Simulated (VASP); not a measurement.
A run of VASP 6.6.1:

The input INCAR:

```
SYSTEM = SnSeS
PREC     = Accurate       ! precision mode
ENCUT    = 400            ! plane-wave cutoff, eV
EDIFF    = 1E-6           ! SCF threshold, eV
ISMEAR   = 0              ! smearing method
SIGMA    = 0.05           ! smearing width, eV
LREAL    = .FALSE.        ! projectors in reciprocal space
LASPH    = .TRUE.         ! aspherical terms in the spheres
NELM     = 120            ! most SCF steps
ALGO     = Normal         ! electronic algorithm
ISIF     = 2              ! what is computed and relaxed
LWAVE    = .FALSE.        ! write WAVECAR
LCHARG   = .FALSE.        ! write CHGCAR
LDIPOL   = .TRUE.       
IDIPOL   = 3            
DIPOL    = 0.5 0.5 0.302
GGA      = PE             ! functional
IVDW     = 12             ! dispersion correction
NBANDS   = 20             ! bands
GGA_COMPAT= .FALSE.      
NELMDL   = -8
```

Contents of KPOINTS:

```
Automatic mesh
0
G
  9 9 1
  0 0 0
```

POSCAR

```
SnSeS
1.0
    3.6702597330      0.0000000000      0.0000000000
   -1.8351298665      3.1785381672      0.0000000000
    0.0000000000      0.0000000000     18.8330044579
Sn S Se
1 1 1
Direct
    0.0000000000      0.0000000000      0.3051437593
    0.3333333333      0.6666666667      0.3893698679
    0.3333333333      0.6666666667      0.2123930894
```

Potentials or basis: VASP PAW PBE potentials, release 64 (Sn_d, S, Se).

Launch:

```bash
$ cat potpaw_PBE.64/Sn_d/POTCAR potpaw_PBE.64/S/POTCAR potpaw_PBE.64/Se/POTCAR > POTCAR
$ mpirun -np 1 vasp_std > vasp.out
```

Hardware: 1 thread of Intel(R) Xeon(R) 6975P-C (Granite Rapids), with other jobs on the host.

How long does it take, and how much memory?

Run time: 24 s on 1 thread of Intel(R) Xeon(R) 6975P-C (Granite Rapids) (shared host), peak memory 0.27 GiB. Counts: scf iterations 25, k points 12.
